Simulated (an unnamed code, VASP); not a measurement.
# GaSb: VASP beside the unnamed code

INCAR

```
ALGO     = Normal         # electronic algorithm
EDIFF    = 1E-6           # SCF threshold, eV
ENCUT    = 520            # plane-wave cutoff, eV
GGA      = PE             # functional
ISIF     = 2              # what is computed and relaxed
ISMEAR   = 0              # smearing method
LASPH    = True           # aspherical terms in the spheres
LCHARG   = False          # write CHGCAR
LREAL    = False          # projectors in reciprocal space
LWAVE    = False          # write WAVECAR
NBANDS   = 16             # bands
NELM     = 100            # most SCF steps
PREC     = Accurate       # precision mode
SIGMA    = 0.15           # smearing width, eV
```

The input KPOINTS:

```
k-points
0
Gamma
  18 18 18
```

POSCAR

```
GaSb
1.0
   -1.5496467368      2.6413697422      2.9347253595
    1.5496467368     -2.6413697422      2.9347253595
    1.5496467368      2.6413697422     -2.9347253595
Ga Sb
1 1
Direct
    0.0000000000      0.0000000000      0.0000000000
    0.5000000000      0.5000000000      0.0000000000
```

Input for the unnamed code:

```yaml
crystal:
  lattice:
    - [-1.5496467368, 2.6413697422, 2.9347253595]
    - [1.5496467368, -2.6413697422, 2.9347253595]
    - [1.5496467368, 2.6413697422, -2.9347253595]
  atoms:
    - { symbol: Ga, position: [0.0, 0.0, 0.0] }
    - { symbol: Sb, position: [0.5, 0.5, 0.0] }
basis:
  ecutwfc: 420
kpoints:
  mp_grid: { grid: [18, 18, 18] }
hamiltonian:
  xc: pbe
  pseudopotentials: { kind: paw, paw: { folder: soft_1 } }
scf:
  occupations: { method: gaussian, width: 0.15 }
output:
  forces: true
  stress: true
  eigenvalues: true
```

Change from the starting cell: volume 24.025 Å^3 an atom, stretch along a over the lengths across it, relative to the relaxed cell 0.9480.

Alike in both runs: task single point; functional PBE; k mesh 18 × 18 × 18; occupations gaussian, width 0.15 eV; no spin polarisation.

```csv
,VASP,unnamed code
version,VASP 6.6.1,unnamed code
potentials or method,"VASP PAW PBE potentials, release 64 (Ga_d, Sb)","scalar-relativistic, plane waves, PAW"
plane-wave cutoff (eV),520,420
valence electrons in the cell,18,28
```

```tsv
	VASP	unnamed code	unnamed code less VASP
gap on the k mesh at the Fermi level (eV)	none	none	-
pressure (GPa)	0.2	0.2	-0.01
traceless stress, the component that is largest in VASP (GPa)	-2.12	-2.14	-0.022
```

A gap of «none» marks a metal or a gap that the smearing closes. The functional is the same, so the differences come from potentials, cutoffs and numerics. VASP's potentials hold 18 valence electrons a cell and the unnamed code's 28, so a difference there can come from the potentials and not from the codes.

Neither program's run includes spin-orbit coupling.

Cost of the runs:

- unnamed code: 15 s of wall time on 2 threads of an Intel Xeon Platinum 8488C (Sapphire Rapids), started by `dft run input.yaml --threads 2 --pin off --max-ram 4096MiB --backend cpu --events-out ev --progress --plain --runs-dir out`.

Each run was timed once on a host shared with other jobs, which can slow it. A run may also have computed things that aren't shown. The unnamed code was a development build.
